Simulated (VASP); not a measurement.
**HfO2: single point with r2SCANh**

Crystal: HfO2.

```
CELL_PARAMETERS angstrom
0.00000 2.52918 2.52918
2.52918 0.00000 2.52918
2.52918 2.52918 0.00000
ATOMIC_POSITIONS crystal
Hf 0.00000 0.00000 0.00000
O 0.25000 0.25000 0.25000
O 0.75000 0.75000 0.75000
```

```yaml
Program: VASP 6.6.1
Task: single point
Functional: r2SCANh
Potentials_or_basis: VASP PAW PBE potentials, release 64 (Hf_pv, O)
Cutoff: 520 eV
k_mesh: 6 × 6 × 6
Occupations: gaussian, width 0.01 eV
Spin: no spin polarisation
Dipole_correction: no
Grid_for_exact_exchange_PRECFOCK: Normal
Further_INCAR_settings: ALGO = Normal; EDIFF = 1e-06; NBANDS = 18
Share_of_exact_exchange: 0.1
```

```json
{
  "Pressure": "-5.8 GPa",
  "Band gap on the k mesh": "5.16 eV"
}
```

Levels at points of the mesh, in eV from the valence-band top:
| k point | band 9 | band 10 | band 11 | band 12 | band 13 | band 14 |
| --- | --- | --- | --- | --- | --- | --- |
| (0.00, 0.00, 0.00) | -0.66 | -0.66 | -0.66 | 5.29 | 5.29 | 7.34 |
| (0.50, 0.00, 0.00) | -2.91 | -1.97 | -1.97 | 6.02 | 6.02 | 8.47 |
| (0.50, 0.50, 0.00) | -1.62 | -1.62 | 0.00 | 5.16 | 6.99 | 8.13 |

It took 49 min on 2 MPI ranks on Intel(R) Xeon(R) Platinum 8259CL CPU @ 2.50GHz (Skylake/Cascade Lake), with other jobs on the host, peak memory 0.17 GiB a rank.

Caveat: the cell stands under tension; the PAW data sets were made with another functional, which shifts forces and pressure a little; spin-orbit coupling is left out, which moves the levels of the heavy elements. A k mesh can miss the band edges.
